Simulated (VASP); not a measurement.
AlGaAs2, 4 atoms in the cell. Symmetry: R3m, No. 160, trigonal system. Conventional cell: a = 4.011 Å, b = 4.011 Å, c = 19.638 Å, α = 90.00°, β = 90.00°, γ = 120.00°. Within 3.2 Å of Al (site symmetry 3m) lie 4 As at 2.40 to 2.64 Å. Within 3.2 Å of Ga (site symmetry 3m) lie 4 As at 2.45 to 2.47 Å. Within 3.2 Å of As (site symmetry 3m) lie 3 Ga at 2.45 Å and 1 Al at 2.64 Å. Within 3.2 Å of As (site symmetry 3m) lie 3 Al at 2.40 Å and 1 Ga at 2.47 Å.  This cell differs from its parent crystal: atoms displaced along a vibrational mode.

| Property | Result |
| --- | --- |
| Program | VASP 6.6.1 |
| Task | single point |
| Functional | PBEsol |
| Potentials or basis | VASP PAW PBE potentials, release 64 (Al, Ga_d, As) |
| Cutoff | 500 eV |
| k mesh | 12 × 12 × 12 |
| Occupations | gaussian, width 0.05 eV |
| Spin | no spin polarisation |
| Dipole correction | no |
| Further INCAR settings | ALGO = Normal; EDIFF = 1e-06; NBANDS = 21 |

Potentials or basis: VASP PAW PBE potentials, release 64 (Al, Ga_d, As).

Launch:

```console
$ cat potpaw_PBE.64/Al/POTCAR potpaw_PBE.64/Ga_d/POTCAR potpaw_PBE.64/As/POTCAR > POTCAR
$ mpirun -np 1 vasp_std > vasp.out
```

Hardware: 1 thread of Oxide Virtual Turin-like Processor, on a shared host.

**Question.** How long does it take, and how much memory?

**Answer.** Wall time 14 min on 1 thread of Oxide Virtual Turin-like Processor (shared host), peak memory 0.62 GiB. Counts: scf iterations 12, k points 189.
